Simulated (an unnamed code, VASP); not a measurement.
Two plane-wave programs on AlRu

INCAR

```
PREC = Accurate
ENCUT = 520
EDIFF = 1E-7
ISMEAR = 0
SIGMA = 0.15
LREAL = False
LASPH = True
NELM = 80
ALGO = Fast
ISIF = 2
LWAVE = False
LCHARG = True
GGA = PE
LELF = True
LVHAR = True
NBANDS = 25
```

File KPOINTS:

```
regular mesh
0
Gamma
  14 14 8
```

File POSCAR:

```
AlRu
1.0
    3.0038895946      0.0000000000      0.0000000000
    0.0000000000      3.0038895946      0.0000000000
    0.0000000000      0.0000000000      6.0077791893
Al Ru
2 2
Direct
    0.0000000000      0.0000000000     -0.0099870515
    0.0000000000      0.0000000000      0.5099870515
    0.5000000000      0.5000000000      0.2500000000
    0.5000000000      0.5000000000      0.7500000000
```

Input for the unnamed code:

```yaml
crystal:
  lattice:
    - [3.0038895946, 0.0, 0.0]
    - [0.0, 3.0038895946, 0.0]
    - [0.0, 0.0, 6.0077791893]
  atoms:
    - { symbol: Al, position: [0.0, 0.0, -0.0099870515] }
    - { symbol: Al, position: [0.0, 0.0, 0.5099870515] }
    - { symbol: Ru, position: [0.5, 0.5, 0.25] }
    - { symbol: Ru, position: [0.5, 0.5, 0.75] }
basis:
  ecutwfc: 420
kpoints:
  mp_grid: { grid: [14, 14, 8] }
hamiltonian:
  xc: pbe
  pseudopotentials: { kind: paw, paw: { folder: soft_1 } }
scf:
  occupations: { method: gaussian, width: 0.15 }
output:
  forces: true
  stress: true
  eigenvalues: true
```

Change from the starting cell: mode 4 frozen in at -0.000 Å and mode 12 at -0.060 Å (largest displacements).

Alike in both runs: task single point; functional PBE; k mesh 14 × 14 × 8; occupations gaussian, width 0.15 eV; no spin polarisation.

|  | VASP | unnamed code |
| --- | --- | --- |
| version | VASP 6.6.1 | unnamed code |
| potentials or method | VASP PAW PBE potentials, release 64 (Al, Ru_pv) | scalar-relativistic, plane waves, PAW |
| plane-wave cutoff (eV) | 520 | 420 |
| valence electrons in the cell | 34 | 38 |

|  | VASP | unnamed code | unnamed code less VASP |
| --- | --- | --- | --- |
| gap on the k mesh at the Fermi level (eV) | none | none | - |
| pressure (GPa) | 0.4 | 0.4 | 0.00 |
| rms of the force components (eV/Å) | 0.265 | 0.264 | -0.0007 |

Atom by atom the forces differ by 0.001 eV/Å (rms over components). A gap of «none» marks a metal or a gap that the smearing closes. VASP's potentials hold 34 valence electrons a cell and the unnamed code's 38, so a difference there can come from the potentials and not from the codes.

Cost of the runs:

|  | unnamed code | VASP |
| --- | --- | --- |
| wall time | 2.5 s | not given |
| run on | 2 threads | 1 core |
| processor | AMD EPYC 9R45 (Zen 5) | AMD EPYC 9R45 (Zen 5) |
| launch command | `dft run input.yaml --threads 2 --pin off --max-ram 4096MiB --backend cpu --events-out ev --progress --plain --runs-dir out` | `mpirun -np 1 vasp_std > vasp.out` |

Each run was timed once on a host shared with other jobs, which can slow it. A time includes anything else that the run computed. The unnamed code was a development build.
